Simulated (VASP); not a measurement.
A run of VASP 6.6.1 is set up as follows.

The input INCAR:

```
PREC = Accurate
ENCUT = 600
EDIFF = 1E-6
ISMEAR = 0
SIGMA = 0.1
LREAL = F
LASPH = T
NELM = 120
ALGO = Normal
ISIF = 2
LWAVE = F
LCHARG = F
GGA = PS
NBANDS = 16
GGA_COMPAT = F
```

Contents of KPOINTS:

```
Automatic mesh
0
Gamma
  17 17 17
```

POSCAR

```
TiN
1.0
    0.0000000000      2.1190000000      2.1190000000
    2.1190000000      0.0000000000      2.1190000000
    2.1190000000      2.1190000000      0.0000000000
Ti N
1 1
Direct
    0.0000000000      0.0000000000      0.0000000000
    0.5000000000      0.5000000000      0.5000000000
```

Potentials or basis: VASP PAW PBE potentials, release 64 (Ti_sv, N).

Command:

```console
$ cat potpaw_PBE.64/Ti_sv/POTCAR potpaw_PBE.64/N/POTCAR > POTCAR
$ mpirun -np 1 vasp_std > vasp.out
```

(1) What does it give for the band gap on the k mesh?

(2) What does it give for the pressure?

Answers

(1) zero (an odd number of electrons rules out a gap without spin polarisation).

(2) -6.6 GPa.

Caveat: the cell stands under tension; the PAW data sets were made with another functional, which shifts forces and pressure a little.

Run time: the PBEsol single point behind this (2 atoms in its input) took 62 s (wall time) on one MPI rank of Intel Xeon 8259CL. The host was shared, so the time is rough.
